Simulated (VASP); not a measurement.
Runs of VASP 6.6.1 on SrNi3. The structure is that of space group Pm-3m (No. 221), or close to it. The cells are those of the table. 

```tsv
spin	cell	gap on the mesh (eV)	pressure (GPa)	moment (μB)
off	a = 3.995 Å, 4 atoms	none	(a)	-
collinear, ferromagnetic start	a = 3.995 Å, 4 atoms	none	0.6	1.08
collinear, ferromagnetic start	a = 3.920 Å, 4 atoms	none	5.7	1.08
collinear, ferromagnetic start	a = 3.941 Å, 4 atoms	none	(b)	1.08
collinear, ferromagnetic start	a = 3.968 Å, 4 atoms	none	2.3	1.08
```

Alike in all rows: task single point; level PBE; potentials or basis VASP PAW PBE potentials, release 64 (Sr_sv, Ni); k mesh 8 × 8 × 8; cutoff (eV) 520; smearing gaussian 0.05 eV.

**Question.** Fill in the values left out.

**Answer.** (a) 0.5; (b) 4.0.

Caveats: the cell stands under pressure (at least some runs).

A k mesh can miss the band edges, and the runs leave out spin-orbit coupling on Sr.

A gap of «none» marks levels without a gap at the run's occupations.

Cost: 5 timed runs behind this (PBE single point; inputs of 4 atoms) needed 70 s to 3 min of wall time each (median 2.6 min), on one MPI rank of Intel Xeon Platinum 8488C (Sapphire Rapids). Launch command: `mpirun -np 1 vasp_std > vasp.out`. The hosts were shared with other jobs, which can slow a run.
